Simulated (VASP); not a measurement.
Write the native input for VASP 6.6.1 that does the following.

```
Task                   : single point
Functional             : PBE
Potentials or basis    : VASP PAW PBE potentials, release 64 (Pr_3, W_sv, Cl), 4f in core
Cutoff                 : 500 eV
k mesh                 : 4 × 4 × 4
Occupations            : gaussian, width 0.1 eV
Spin                   : no spin polarisation
Dipole correction      : no
Mended                 : yes
Further INCAR settings : ALGO = Normal; EDIFF = 1e-06; NBANDS = 28
```

The structure of PrWCl2 lies in POSCAR:

```
PrWCl2
1.0
    4.4298228300      0.0000000000      0.0000000000
    0.0000000000      4.4298228300      0.0000000000
    0.0000000000      0.0000000000      5.8377763200
Pr W Cl
1 1 2
Direct
    0.0000000000      0.0000000000      0.5000000000
    0.0000000000      0.0000000000      0.0000000000
    0.5000000000      0.5000000000      0.0000000000
    0.5000000000      0.5000000000      0.5000000000
```

The cell was built from a structure type or drawn by symmetry, and may not be a known phase.

These files were run (other wordings do the same):

INCAR

```
SYSTEM = PrWCl2
PREC     = Accurate       ! precision mode
ENCUT    = 500            ! plane-wave cutoff, eV
EDIFF    = 1E-6           ! SCF threshold, eV
ISMEAR   = 0              ! smearing method
SIGMA    = 0.1            ! smearing width, eV
LREAL    = .False.        ! projectors in reciprocal space
LASPH    = .True.         ! aspherical terms in the spheres
NELM     = 200            ! most SCF steps
ALGO     = Normal         ! electronic algorithm
ISIF     = 2              ! what is computed and relaxed
LWAVE    = .False.        ! write WAVECAR
LCHARG   = .False.        ! write CHGCAR
GGA      = PE             ! functional
NBANDS   = 28             ! bands
GGA_COMPAT= .False.      
LMAXMIX  = 6              ! l up to which the mixer works
```

KPOINTS

```
Automatic mesh
0
Gamma
  4 4 4
  0 0 0
```

Potentials or basis: VASP PAW PBE potentials, release 64 (Pr_3, W_sv, Cl), 4f in core.

Launch:

```bash
$ cat potpaw_PBE.64/Pr_3/POTCAR potpaw_PBE.64/W_sv/POTCAR potpaw_PBE.64/Cl/POTCAR > POTCAR
$ mpirun -np 1 vasp_std > vasp.out
```

It gave:

```yaml
Pressure: -7.0 GPa
Band_gap_on_the_k_mesh: zero (an odd number of electrons rules out a gap without spin polarisation)
```

Caveat: the cell stands under tension; spin-orbit coupling is left out, which moves the levels of the heavy elements; the 4f electrons are frozen in the core, so they carry no moment and show no levels; an odd number of electrons without spin polarisation forces a metal; a magnetic or distorted state may lie lower; the run has no spin polarisation.

Run time: 19 s on 1 thread of Intel(R) Xeon(R) 6975P-C (Granite Rapids), on a shared host, peak memory 0.24 GiB.
